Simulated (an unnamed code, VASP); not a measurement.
Two plane-wave programs on Re

```
Re
1.0
     2.76639    0.00000    0.00000
    -1.38319    2.39576    0.00000
     0.00000    0.00000    8.93885
Re
4
Direct
  0.00000 0.00000 0.00000
  0.33333 0.66667 0.25000
  0.00000 0.00000 0.50000
  0.66667 0.33333 0.75000
```

Alike in both runs: task relaxation of cell and atoms; functional PBEsol; k mesh 9 × 9 × 2; occupations gaussian, width 0.1 eV; no spin polarisation.

|  | VASP | unnamed code |
| --- | --- | --- |
| version | VASP 6.6.1 | unnamed code |
| potentials or method | VASP PAW PBE potentials, release 64 (Re) | scalar-relativistic, plane waves, PAW |
| plane-wave cutoff (eV) | 600 | 420 |
| valence electrons in the cell | 28 | 60 |

The unnamed code gave:

| Quantity | Value |
| --- | --- |
| gap on the k mesh at the Fermi level, each at its own relaxed structure (eV) | none |
| relaxed volume (Å³/atom) | 14.56 |
| relaxed length of the cell vector where the two differ most in proportion (Å) | 8.876 |

Task: Which values does VASP return?

Result: gap on the k mesh at the Fermi level, each at its own relaxed structure (eV): none; relaxed volume (Å³/atom): 14.57; relaxed length of the cell vector where the two differ most in proportion (Å): 8.885.

VASP's potentials were made for PBE, not for PBEsol. A gap of «none» marks a metal or a gap that the smearing closes. VASP's potentials hold 28 valence electrons a cell and the unnamed code's 60, so a difference there can come from the potentials and not from the codes.

Neither program's run includes spin-orbit coupling.
